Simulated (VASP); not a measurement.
# TlTe3 (Fm-3m) in VASP: a series of runs

TlTe3 is run at these levels: PBE; tasks: relaxation of cell and atoms, single point.

All numbers are computed with VASP 6.6.1; they aren't measurements. Logs are shortened: lines on timing, memory, paths and dates and some standing lists are left out, and cuts for length are marked.

## 1. The cell of the first run

Symmetry: Fm-3m, No. 225, cubic system. The conventional cell has a = 8.358 Å, b = 8.358 Å, c = 8.358 Å, α = 90.00°, β = 90.00°, γ = 90.00°. Tl (site symmetry m-3m) has 14 Te at 3.62 to 4.18 Å within 4.8 Å. Within 4.8 Å of Te (site symmetry m-3m) lie 8 Te at 3.62 Å and 6 Tl at 4.18 Å. Te (site symmetry -43m) has 4 Tl at 3.62 Å and 10 Te at 3.62 to 4.18 Å within 4.8 Å.

## 2. Relaxation of cell and atoms, PBE

The input, INCAR:

```
SYSTEM = TlTe3
  PREC = Accurate
  ENCUT = 500
  EDIFF = 1E-7
  ISMEAR = 0
  SIGMA = 0.1
  LREAL = .False.
  LASPH = .True.
  NELM = 120
  ALGO = Normal
  ISIF = 3
  LWAVE = .False.
  LCHARG = .False.
  GGA = PE
  IBRION = 2
  NSW = 90
  EDIFFG = -0.04
  GGA_COMPAT = .False.
  NELMIN = 4
```

The input, KPOINTS:

```
regular mesh
0
Gamma
  4 4 4
  0 0 0
```

The input, POSCAR:

```
TlTe3
1.0
    0.0000000000      4.1790893416      4.1790893416
    4.1790893416      0.0000000000      4.1790893416
    4.1790893416      4.1790893416      0.0000000000
Tl Te
1 3
Direct
    0.0000000000      0.0000000000      0.0000000000
    0.5000000000      0.5000000000      0.5000000000
    0.2500000000      0.2500000000      0.2500000000
    0.7500000000      0.7500000000      0.7500000000
```

Potentials or basis: VASP PAW PBE potentials, release 64 (Tl_d, Te).

Started as:

```bash
$ cat potpaw_PBE.64/Tl_d/POTCAR potpaw_PBE.64/Te/POTCAR > POTCAR
$ mpirun -np 1 vasp_std > vasp.out
```

OUTCAR:

```text
SYSTEM = TlTe3
   PREC = Accurate
   ENCUT = 500
   EDIFF = 1E-7
   ISMEAR = 0
   LREAL = .False.
   LASPH = .True.
   NELM = 120
   ISIF = 3
   GGA = PE
   IBRION = 2
   NSW = 90
   EDIFFG = -0.04
   NELMIN = 4

 ion  position               nearest neighbor table
   1  0.000  0.000  0.000-   4 3.62   4 3.62   4 3.62   3 3.62   3 3.62   3 3.62   4 3.62   3 3.62

   2  0.500  0.500  0.500-   3 3.62   3 3.62   3 3.62   4 3.62   4 3.62   4 3.62   4 3.62   3 3.62

   3  0.250  0.250  0.250-   1 3.62   1 3.62   1 3.62   2 3.62   2 3.62   2 3.62   2 3.62   1 3.62

   4  0.750  0.750  0.750-   2 3.62   2 3.62   2 3.62   1 3.62   1 3.62   1 3.62   2 3.62   1 3.62

  LATTYP: Found a face centered cubic cell.
 ALAT       =     8.3581786832

  Lattice vectors:

 A1 = (   0.0000000000,   4.1790893416,   4.1790893416)
 A2 = (   4.1790893416,   0.0000000000,   4.1790893416)
 A3 = (   4.1790893416,   4.1790893416,   0.0000000000)

Analysis of symmetry for initial positions (statically):
=====================================================================
 Subroutine PRICEL returns:
 Original cell was already a primitive cell.

 Routine SETGRP: Setting up the symmetry group for a
 face centered cubic supercell.

 Subroutine GETGRP returns: Found 48 space group operations
 (whereof 48 operations were pure point group operations)
 out of a pool of 48 trial point group operations.

The static configuration has the point symmetry O_h .

Analysis of symmetry for dynamics (positions and initial velocities):
=====================================================================
 Subroutine PRICEL returns:
 Original cell was already a primitive cell.

 Routine SETGRP: Setting up the symmetry group for a
 face centered cubic supercell.

 Subroutine GETGRP returns: Found 48 space group operations
 (whereof 48 operations were pure point group operations)
 out of a pool of 48 trial point group operations.

The dynamic configuration has the point symmetry O_h .

 Subroutine INISYM returns: Found 48 space group operations
 (whereof 48 operations are pure point group operations),
 and found     1 'primitive' translations

----------------------------------------------------------------------------------------

                                     Primitive cell

  volume of cell :     145.9738

  direct lattice vectors                    reciprocal lattice vectors
     0.000000000  4.179089342  4.179089342    -0.119643290  0.119643290  0.119643290
     4.179089342  0.000000000  4.179089342     0.119643290 -0.119643290  0.119643290
     4.179089342  4.179089342  0.000000000     0.119643290  0.119643290 -0.119643290

  length of vectors
     5.910124825  5.910124825  5.910124825     0.207228258  0.207228258  0.207228258

  position of ions in fractional coordinates (direct lattice)
     0.000000000  0.000000000  0.000000000
     0.500000000  0.500000000  0.500000000
     0.250000000  0.250000000  0.250000000
     0.750000000  0.750000000  0.750000000

  ion indices of the primitive-cell ions
   primitive index   ion index
                 1           1
                 2           2
                 3           3
                 4           4

----------------------------------------------------------------------------------------

 KPOINTS: regular mesh

Automatic generation of k-mesh.
 Grid dimensions read from file:
 generate k-points for:    4    4    4

 Generating k-lattice:

  Cartesian coordinates                     Fractional coordinates (reciprocal lattice)
    -0.029910823  0.029910823  0.029910823     0.250000000  0.000000000  0.000000000
     0.029910823 -0.029910823  0.029910823     0.000000000  0.250000000  0.000000000
     0.029910823  0.029910823 -0.029910823     0.000000000  0.000000000  0.250000000

  Length of vectors
     0.051807064  0.051807064  0.051807064

  Shift w.r.t. Gamma in fractional coordinates (k-lattice)
     0.000000000  0.000000000  0.000000000

 Subroutine IBZKPT returns following result:
 ===========================================

 Found      8 irreducible k-points:

 Following reciprocal coordinates:
            Coordinates               Weight
  0.000000  0.000000  0.000000      1.000000
  0.250000  0.000000  0.000000      8.000000
  0.500000  0.000000  0.000000      4.000000
  0.250000  0.250000  0.000000      6.000000
  0.500000  0.250000  0.000000     24.000000
 -0.250000  0.250000  0.000000     12.000000
  0.500000  0.500000  0.000000      3.000000
 -0.250000  0.500000  0.250000      6.000000
   k-points           NKPTS =      8   k-points in BZ     NKDIM =      8   number of bands    NBANDS=     19
   number of dos      NEDOS =    301   number of ions     NIONS =      4
   total plane-waves  NPLWV = 110592
   dimension x,y,z NGX =    48 NGY =   48 NGZ =   48
   dimension x,y,z NGXF=    96 NGYF=   96 NGZF=   96
   ions per type =               1   3
   NGX,Y,Z   is equivalent  to a cutoff of  13.50, 13.50, 13.50 a.u.
   NGXF,Y,Z  is equivalent  to a cutoff of  27.00, 27.00, 27.00 a.u.
 SYSTEM =  TlTe3
   PREC   = accura    normal or accurate (medium, high low for compatibility)
   ISTART =      0    job   : 0-new  1-cont  2-samecut
   ICHARG =      2    charge: 1-file 2-atom 10-const
   ISPIN  =      1    spin polarized calculation?
   LNONCOLLINEAR =      F non collinear calculations
   LSORBIT =      F    spin-orbit coupling
   LASPH  =      T    aspherical Exc in radial PAW
   ENCUT  =  500.0 eV  36.75 Ry    6.06 a.u.  10.78 10.78 10.78*2*pi/ulx,y,z
   NELM   =    120;   NELMIN=  4; NELMDL= -5     # of ELM steps
   EDIFF  = 0.1E-06   stopping-criterion for ELM
   LREAL  =      F    real-space projection
   EDIFFG = -.4E-01   stopping-criterion for IOM
   NSW    =     90    number of steps for IOM
   IBRION =      2    ionic relax: 0-MD 1-quasi-New 2-CG
   NFREE  =      1    steps in history (QN), initial steepest desc. (CG)
   ISIF   =      3    stress and relaxation
   ISYM   =      2    0-nonsym 1-usesym 2-fastsym
   POTIM  = 0.5000    time-step for ionic-motion
   TEBEG  =    0.0;   TEEND  =   0.0 temperature during run
   PSTRESS=    0.0 pullay stress
   NELECT =      31.0000    total number of electrons
   NUPDOWN=      -1.0000    fix difference up-down
   EMIN   =  10.00;   EMAX   =-10.00  energy-range for DOS
   EFERMI =   0.00;   METHOD = LEGACY
   ISMEAR =     0;   SIGMA  =   0.10  broadening in eV -4-tet -1-fermi 0-gaus
   EFERMI_NEDOS =   21; number of points for ismear=-14 and -15
   IALGO  =     38    algorithm
   IMIX   =      4    mixing-type and parameters
     AMIX     =   0.40;   BMIX     =  1.00
     AMIX_MAG =   1.60;   BMIX_MAG =  1.00
  volume/ion in A,a.u.               =      36.49       246.27
  Fermi-wavevector in a.u.,A,eV,Ry     =   0.976721  1.845735 12.979732  0.953983
  Thomas-Fermi vector in A             =   2.107362
   LORBIT       =      0    0 simple, 1 ext, 2 COOP (PROOUT), +10 PAW based schemes
   GGA     = PE    functional components
   LHFCALC =     F    Hartree Fock is set to
   AEXX    =    0.0000 exact exchange contribution
   IVDW    =     0    specifies the selected vdW correction
   LEPSILON=     F    determine dielectric tensor
   LRPA    =     F    only Hartree local field effects (RPA)
 conjugate gradient relaxation of ions
 non-spin polarized calculation
 Gauss-broadening in eV      SIGMA  =   0.10
  energy-cutoff  :      500.00
  volume of cell :      145.97
 maximum number of plane-waves:      3719
 NGX is ok and might be reduce to    48
   NGX = 21   NGY = 21   NGZ = 21

--------------------------------------- Ionic step        1  -------------------------------------------

 number of electron      30.9999999 magnetization

 Free energy of the ion-electron system (eV)
  ---------------------------------------------------
  ext. energy  EPLUGINS =         0.00000000
  ---------------------------------------------------
  free energy    TOTEN  =       -10.48768502 eV

  energy without entropy =      -10.45873557  energy(sigma->0) =      -10.47321029

 E-fermi :   4.4619     XC(G=0):  -8.9765

 val. band max:        4.3727550244   @ k =   0.2500   0.0000   0.0000
 cond. band min:       4.4686126149   @ k =  -0.2500   0.2500   0.0000
 fundamental gap:      0.0958575904
 Fermi energy:         4.4618580037

 k-point     1 :       0.0000    0.0000    0.0000
  band No.  band energies     occupation
      1      -7.3218      2.00000
      2      -6.2755      2.00000
      3      -6.2755      2.00000
      4      -6.2755      2.00000
      5      -6.2512      2.00000
      6      -6.2512      2.00000
[... 11 lines left out ...]
     18       4.0375      2.00000
     19       8.7197      0.00000

 k-point     2 :       0.2500    0.0000    0.0000
  band No.  band energies     occupation
      1      -7.0771      2.00000
      2      -6.3306      2.00000
      3      -6.2728      2.00000
      4      -6.2728      2.00000
      5      -6.2518      2.00000
      6      -6.2518      2.00000
[... 194 lines left out ...]
 VOLUME and BASIS-vectors are now :
 -----------------------------------------------------------------------------
  energy-cutoff  :      500.00
  volume of cell :      123.02
      direct lattice vectors                 reciprocal lattice vectors
     0.000000000  3.947390248  3.947390248    -0.126665966  0.126665966  0.126665966
     3.947390248 -0.000000000  3.947390248     0.126665966 -0.126665966  0.126665966
     3.947390248  3.947390248 -0.000000000     0.126665966  0.126665966 -0.126665966

 POSITION                                       TOTAL-FORCE (eV/Angst)
 -----------------------------------------------------------------------------------
      0.00000      3.94739      3.94739         0.000000      0.000000      0.000000
      3.94739      3.94739      3.94739         0.000000      0.000000      0.000000
      1.97370      1.97370      1.97370         0.000000     -0.000000      0.000000
      5.92109      5.92109      5.92109        -0.000000     -0.000000     -0.000000
 -----------------------------------------------------------------------------------
    total drift:                                0.000000      0.000000      0.000000

  FREE ENERGIE OF THE ION-ELECTRON SYSTEM (eV)
  ---------------------------------------------------
  free  energy   TOTEN  =       -11.0117629074 eV

  energy  without entropy=      -10.9945678473  energy(sigma->0) =      -11.00316538

--------------------------------------- Ionic step        3  -------------------------------------------

 number of electron      31.0000000 magnetization

 Free energy of the ion-electron system (eV)
  ---------------------------------------------------
  ext. energy  EPLUGINS =         0.00000000
  ---------------------------------------------------
  free energy    TOTEN  =       -11.03134532 eV

  energy without entropy =      -11.01434210  energy(sigma->0) =      -11.02284371

 E-fermi :   6.9020     XC(G=0):  -9.8976

 val. band max:        6.6873925180   @ k =  -0.2500   0.5000   0.2500
 cond. band min:       6.9179579354   @ k =  -0.2500   0.5000   0.2500
 fundamental gap:      0.2305654174
 Fermi energy:         6.9019835074

 k-point     1 :       0.0000    0.0000    0.0000
  band No.  band energies     occupation
      1      -6.1894      2.00000
      2      -4.1323      2.00000
      3      -4.1323      2.00000
      4      -4.1323      2.00000
      5      -4.0724      2.00000
      6      -4.0724      2.00000
[... 11 lines left out ...]
     18       5.9829      2.00000
     19      10.7181      0.00000

 k-point     2 :       0.2500    0.0000    0.0000
  band No.  band energies     occupation
      1      -5.8353      2.00000
      2      -4.2929      2.00000
      3      -4.1249      2.00000
      4      -4.1249      2.00000
      5      -4.0748      2.00000
      6      -4.0748      2.00000
[... 156 lines left out ...]
 VOLUME and BASIS-vectors are now :
 -----------------------------------------------------------------------------
  energy-cutoff  :      500.00
  volume of cell :      118.98
      direct lattice vectors                 reciprocal lattice vectors
     0.000000000  3.903774428  3.903774428    -0.128081171  0.128081171  0.128081171
     3.903774428 -0.000000000  3.903774428     0.128081171 -0.128081171  0.128081171
     3.903774428  3.903774428 -0.000000000     0.128081171  0.128081171 -0.128081171

 POSITION                                       TOTAL-FORCE (eV/Angst)
 -----------------------------------------------------------------------------------
      0.00000      0.00000      0.00000         0.000000      0.000000      0.000000
      3.90377      3.90377      3.90377         0.000000      0.000000      0.000000
      1.95189      1.95189      1.95189        -0.000000     -0.000000     -0.000000
      5.85566      5.85566      5.85566         0.000000      0.000000      0.000000
 -----------------------------------------------------------------------------------
    total drift:                               -0.000000     -0.000000     -0.000000

  FREE ENERGIE OF THE ION-ELECTRON SYSTEM (eV)
  ---------------------------------------------------
  free  energy   TOTEN  =       -11.0313453244 eV

  energy  without entropy=      -11.0143421000  energy(sigma->0) =      -11.02284371

 reached required accuracy - stopping structural energy minimisation
```

Run time: 83 s. Hardware: 1 thread of Intel Xeon 8481C, shared host; peak memory 0.34 GiB.

What came out:

- Free energy: -11.0313 eV
- Relaxed volume: 29.75 Å³/atom
- Relaxed cell: a = 5.521 Å, b = 5.521 Å, c = 5.521 Å, α = 60.00°, β = 60.00°, γ = 60.00°
- Space group after relaxing (to 0.1 Å): Fm-3m (No. 225)
- Energy gained by relaxing: 135.9 meV/atom
- Ionic steps: 3
- Pressure after relaxing: -0.1 GPa
- Band gap on the k mesh: zero (an odd number of electrons rules out a gap without spin polarisation)

Step by step:
| step | energy change (eV) | largest force (eV/Å) | pressure (GPa) | volume (Å³) |
| --- | --- | --- | --- | --- |
| 1 | 0.0000 | 0.0000 | -5.05 | 145.97 |
| 2 | -0.5241 | 0.0000 | -1.41 | 123.02 |
| 3 | -0.5437 | 0.0000 | -0.10 | 118.98 |

Final structure:
```cif
data_structure
_symmetry_space_group_name_H-M 'P 1'
_symmetry_Int_Tables_number 1
_cell_length_a 5.5208
_cell_length_b 5.5208
_cell_length_c 5.5208
_cell_angle_alpha 60.000
_cell_angle_beta 60.000
_cell_angle_gamma 60.000
_cell_volume 118.98
loop_
_atom_site_label
_atom_site_type_symbol
_atom_site_fract_x
_atom_site_fract_y
_atom_site_fract_z
_atom_site_occupancy
Tl1 Tl 0.00000 0.00000 0.00000 1
Te1 Te 0.50000 0.50000 0.50000 1
Te2 Te 0.25000 0.25000 0.25000 1
Te3 Te 0.75000 0.75000 0.75000 1
```

Caveat: the volume moved by over 15 % at a fixed basis, so the end points are rough; spin-orbit coupling is left out, which moves the levels of the heavy elements; an odd number of electrons without spin polarisation forces a metal; a magnetic or distorted state may lie lower.

## 3. Single point, PBE

This run uses another cell than the first one, of 29.91 Å³/atom.

The input, INCAR:

```
SYSTEM = TlTe3
PREC = Accurate
ENCUT = 500
EDIFF = 1E-6
ISMEAR = 0
SIGMA = 0.1
LREAL = .False.
LASPH = .True.
NELM = 120
ALGO = Normal
ISIF = 2
LWAVE = .False.
LCHARG = .False.
GGA = PE
NBANDS = 24
GGA_COMPAT = .False.
```

The input, KPOINTS:

```
regular mesh
0
Gamma
  10 10 10
  0 0 0
```

The input, POSCAR:

```
TlTe3
1.0
    0.0000000000      3.9107442954      3.9107442954
    3.9107442954      0.0000000000      3.9107442954
    3.9107442954      3.9107442954      0.0000000000
Tl Te
1 3
Direct
    0.0000000000      0.0000000000      0.0000000000
    0.5000000000      0.5000000000      0.5000000000
    0.2500000000      0.2500000000      0.2500000000
    0.7500000000      0.7500000000      0.7500000000
```

Potentials or basis: VASP PAW PBE potentials, release 64 (Tl_d, Te).

Started as:

```bash
$ cat potpaw_PBE.64/Tl_d/POTCAR potpaw_PBE.64/Te/POTCAR > POTCAR
$ mpirun -np 1 vasp_std > vasp.out
```

It took 1.7 min on 1 thread of Intel Xeon (Emerald Rapids), shared host; peak memory 0.31 GiB.

Results (log left out):

```yaml
Free_energy: -10.9117 eV
Pressure: 0.0 GPa
Band_gap_on_the_k_mesh: zero (an odd number of electrons rules out a gap without spin polarisation)
```

Levels at points of the mesh, in eV from the Fermi level:
```csv
k point,band 12,band 13,band 14,band 15,band 16,band 17,band 18,band 19
"(0.00, 0.00, 0.00)",-3.02,-2.73,-2.73,-2.73,-0.88,-0.88,-0.88,3.86
"(0.50, 0.00, 0.00)",-2.74,-2.74,-1.62,-1.48,0.70,0.70,1.36,3.00
"(0.50, 0.50, 0.00)",-1.37,-0.47,-0.28,-0.28,0.18,0.55,0.55,3.86
```

Caveat: spin-orbit coupling is left out, which moves the levels of the heavy elements; an odd number of electrons without spin polarisation forces a metal; a magnetic or distorted state may lie lower.

(Part 1 of 2 ends here.)

The gap in the log of VASP goes by the Fermi energy; the results here count the filled bands.